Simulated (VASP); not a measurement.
Zn: single point with LDA

The system is Zn.

```
CELL_PARAMETERS angstrom
2.62264 0.00000 0.00000
-1.31132 2.27127 0.00000
0.00000 0.00000 4.48400
ATOMIC_POSITIONS crystal
Zn 0.33333 0.66667 0.25000
Zn 0.66667 0.33333 0.75000
```

| Item | Value |
| --- | --- |
| Program | VASP 6.6.1 |
| Task | single point |
| Functional | LDA |
| Potentials or basis | VASP PAW LDA potentials, release 64 (Zn) |
| Cutoff | 520 eV |
| k mesh | 11 × 11 × 5 |
| Occupations | fermi-dirac, width 0.02 eV |
| Spin | no spin polarisation |

- Pressure: 0.7 GPa
- Band gap on the k mesh: zero (bands 12 and 13 overlap by 3.24 eV)

Stress tensor (GPa, compression positive):
```
0.77 0.00 0.00
0.00 0.77 0.00
0.00 0.00 0.58
```

Levels at points of the mesh, in eV from the Fermi level:
```tsv
k point	band 8	band 9	band 10	band 11	band 12	band 13	band 14	band 15	band 16	band 17
(0.00, 0.00, 0.00)	-7.95	-7.95	-7.57	-7.57	-4.02	-2.11	17.05	17.05	17.76	18.84
```

Run time: 32 s on 1 thread of Oxide Virtual Turin-like Processor, on a shared host, peak memory 0.1 GiB.
